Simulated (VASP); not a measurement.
A run of VASP 6.6.1 is set up as follows.

File INCAR:

```
SYSTEM = Bi2Se3
PREC = Accurate
ENCUT = 500
EDIFF = 1E-6
ISMEAR = -1
SIGMA = 0.05
LREAL = .FALSE.
LASPH = .TRUE.
NELM = 120
ALGO = Normal
ISIF = 2
LWAVE = .FALSE.
LCHARG = .FALSE.
GGA = B5
ALDAX = 1.0
AGGAX = 1.0
AGGAC = 1.0
ALDAC = 0.0
NBANDS = 32
GGA_COMPAT = .FALSE.
KPAR = 8
```

The input KPOINTS:

```
Automatic mesh
0
G
  8 8 8
  0 0 0
```

Contents of POSCAR:

```
Bi2Se3
1.0
    2.1469439911      1.2395386912     13.5563368132
   -2.1469439911      1.2395386912     13.5563368132
    0.0000000000     -2.4790773824     13.5563368132
Bi Se
2 3
Direct
    0.6176312863      0.6176312863      0.6176312863
    0.3823687137      0.3823687137      0.3823687137
    0.7538552771      0.7538552771      0.7538552771
    0.2461447229      0.2461447229      0.2461447229
    0.0000000000      0.0000000000      0.0000000000
```

Potentials or basis: VASP PAW PBE potentials, release 64 (Bi_d, Se).

Run with:

```console
$ cat potpaw_PBE.64/Bi_d/POTCAR potpaw_PBE.64/Se/POTCAR > POTCAR
$ mpirun -np 8 vasp_std > vasp.out
```

Question: What does it give for the band gap on the k mesh?

Answer: 0.82 eV (least direct gap 1.21 eV).

Question: What does it give for the pressure?

Answer: 0.1 GPa.

Question: Estimate the largest force.

Answer: 0.035 eV/Å.

Forces on the atoms (eV/Å):
```
Bi   0.000  0.000  0.016
Bi   0.000  0.000 -0.016
Se   0.000  0.000  0.035
Se   0.000  0.000 -0.035
Se   0.000  0.000  0.000
```

Caveat: the PAW data sets were made with another functional, which shifts forces and pressure a little; spin-orbit coupling is left out, which moves the levels of the heavy elements. A k mesh can miss the band edges.

The BLYP single point behind this (5 atoms in its input) took 22 min on 8 MPI ranks of Intel Xeon Platinum 8259CL (Skylake/Cascade Lake). The host was shared with other jobs, which can slow a run.
